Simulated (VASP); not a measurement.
NiO: single point with r2SCAN

Crystal: NiO.

```
CELL_PARAMETERS angstrom
0.00000 2.09432 2.09432
2.09432 0.00000 2.09432
2.09432 2.09432 0.00000
ATOMIC_POSITIONS crystal
Ni 0.00000 0.00000 0.00000
O 0.50000 0.50000 0.50000
```

```json
{"Program": "VASP 6.6.1", "Task": "single point", "Functional": "r2SCAN", "Potentials or basis": "VASP PAW PBE potentials, release 64 (Ni, O)", "Cutoff": "520 eV", "k mesh": "14 × 14 × 14", "Occupations": "gaussian, width 0.05 eV", "Spin": "no spin polarisation", "Dipole correction": "no", "Further INCAR settings": "ALGO = Normal; EDIFF = 1e-07; NBANDS = 15"}
```

* Pressure: -11.4 GPa
* Band gap on the k mesh: zero (bands 8 and 9 overlap by 2.78 eV)

Levels at points of the mesh, in eV from the Fermi level:
```csv
k point,band 6,band 7,band 8,band 9,band 10,band 11
"(0.00, 0.00, 0.00)",-2.18,-2.18,-1.46,-1.46,2.01,18.57
"(0.50, 0.00, 0.00)",-1.37,-1.00,1.33,1.33,6.17,10.70
"(0.50, 0.50, 0.00)",-1.15,-1.15,-1.07,-0.57,6.90,11.28
```

It took 50 s on 1 thread of Intel(R) Xeon(R) 6975P-C (Granite Rapids), on a shared host, peak memory 0.16 GiB.

Caveat: the cell stands under tension; the PAW data sets were made with another functional, which shifts forces and pressure a little; the run has no spin polarisation; semilocal functionals often make such compounds metallic where correlation or magnetic order opens a gap, which also shifts bond lengths. With open d or f shells a metallic result of r2SCAN can be an artefact of self-interaction; +U or a hybrid may open a gap.
